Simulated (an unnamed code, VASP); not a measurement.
**Ti3C2: VASP beside the unnamed code**

The input INCAR:

```
SYSTEM = Ti3C2
PREC = Accurate
ENCUT = 520
EDIFF = 1E-6
ISMEAR = 0
SIGMA = 0.1
LREAL = .FALSE.
LASPH = .TRUE.
NELM = 80
ALGO = Normal
ISIF = 2
LWAVE = .FALSE.
LCHARG = .FALSE.
GGA = PE
NBANDS = 30
```

Contents of KPOINTS:

```
regular mesh
0
G
  6 6 4
  0 0 0
```

POSCAR

```
Ti3C2
1.0
    3.9277044200      0.0000000000      0.0000000000
   -1.9638522100      3.4014918000      0.0000000000
    0.0000000000      0.0000000000      4.8230787000
Ti C
3 2
Direct
    0.0000000000      0.0000000000      0.7454000100
    0.0000000000      0.0000000000      0.2545999900
    0.6666666700      0.3333333300      0.0000000000
    0.6666666700      0.3333333300      0.5000000000
    0.3333333300      0.6666666700      0.0000000000
```

Input for the unnamed code:

```yaml
crystal:
  lattice:
    - [3.92770442, 0.0, 0.0]
    - [-1.96385221, 3.4014918, 0.0]
    - [0.0, 0.0, 4.8230787]
  atoms:
    - { symbol: Ti, position: [0.0, 0.0, 0.74540001] }
    - { symbol: Ti, position: [0.0, 0.0, 0.25459999] }
    - { symbol: Ti, position: [0.66666667, 0.33333333, 0.0] }
    - { symbol: C, position: [0.66666667, 0.33333333, 0.5] }
    - { symbol: C, position: [0.33333333, 0.66666667, 0.0] }
basis:
  ecutwfc: 420
kpoints:
  mp_grid: { grid: [6, 6, 4] }
hamiltonian:
  xc: pbe
scf:
  occupations: { method: gaussian, width: 0.1 }
  lower_state_search: "off"
output:
  forces: true
  stress: true
  eigenvalues: true
```

Change from the starting cell: species swapped into the Fe3Ge2 type (P-6m2, No. 187).

Alike in both runs: task single point; functional PBE; k mesh 6 × 6 × 4; occupations gaussian, width 0.1 eV; no spin polarisation.

|  | VASP | unnamed code |
| --- | --- | --- |
| version | VASP 6.6.1 | unnamed code |
| potentials or method | VASP PAW PBE potentials, release 64 (Ti_sv, C), cutoff 520 eV | scalar-relativistic, plane waves, PAW |
| valence electrons in the cell | 44 | 44 |

The unnamed code gave:

* gap on the k mesh at the Fermi level (eV): none
* pressure (GPa): -7.2
* traceless stress, the component that is largest in VASP (GPa): 12.80
* rms of the force components (eV/Å): 0.362

Task: What did VASP give for the same quantities?

Result: gap on the k mesh at the Fermi level (eV): none; pressure (GPa): -7.1; traceless stress, the component that is largest in VASP (GPa): 12.86; rms of the force components (eV/Å): 0.363.

Atom by atom the forces differ by 0.001 eV/Å (rms over components). A gap of «none» marks a metal or a gap that the smearing closes.

Cost of the runs:

- unnamed code: 4 s of wall time on 1 thread of an Intel Xeon Platinum 8259CL (Skylake/Cascade Lake), started by `dft run input.yaml --threads 1 --pin off --max-ram 2560MiB --backend cpu --events-out ev --progress --plain --runs-dir out`.

Each run was timed once on a host shared with other jobs, which can slow it. A run may also have computed things that aren't shown. The unnamed code was a development build. These times show the scale of the cost.
